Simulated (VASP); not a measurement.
Runs of VASP 6.6.1 on NaH. The structure is that of space group Fm-3m (No. 225), or close to it. The cells are those of the table. 

```tsv
task	level	potentials or basis	spin	cell	cutoff (eV)	gap on the mesh (eV)	pressure (GPa)
single point	r2SCAN	VASP PAW PBE potentials, release 64 (Na_pv, H)	off	a = 3.451 Å, angles 60.0°, 2 atoms	550	(b)	-1.3
electric field gradients	LDA	VASP PAW LDA potentials, release 64 (Na_pv, H)	off	a = 3.496 Å, angles 60.0°, 2 atoms	400	3.60	-3.7
electric field gradients	LDA	VASP PAW LDA potentials, release 64 (Na_pv, H)	non-collinear, zero start, SOC	a = 3.496 Å, angles 60.0°, 2 atoms	400	-	-3.7
single point	LDA	VASP PAW LDA potentials, release 64 (Na_pv, H)	off	a = 3.496 Å, angles 60.0°, 2 atoms	500	3.60	-3.3
electric field gradients	r2SCAN	VASP PAW PBE potentials, release 64 (Na_pv, H)	off	a = 3.496 Å, angles 60.0°, 2 atoms	440	4.53	-2.3
single point	r2SCAN	VASP PAW PBE potentials, release 64 (Na_pv, H)	off	a = 3.496 Å, angles 60.0°, 2 atoms	550	4.53	(a)
```

Alike in all rows: k mesh 9 × 9 × 9; smearing fermi-dirac 0.03 eV.

Q: Estimate the missing entries.

A: (a) -2.1; (b) 4.61.

Caveats: an odd mesh through Γ misses points on the zone boundary, where band edges can lie (at least some runs); the PAW data sets were made with another functional, which shifts forces and pressure a little (at least some runs); the cell stands under tension (at least some runs).

Time and hardware: 6 timed runs behind this (inputs of 2 atoms) took 4.4 to 47 s of wall time each (median 24 s), on one MPI rank of Intel Xeon Platinum 8259CL (Skylake/Cascade Lake). Among them: LDA single point, 8.3 s; r2SCAN single point (2 runs), 37 to 47 s each. Launch command of the longest: `mpirun -np 1 vasp_std > vasp.out`. Each time covers all that its run computed. The hosts were shared with other jobs.
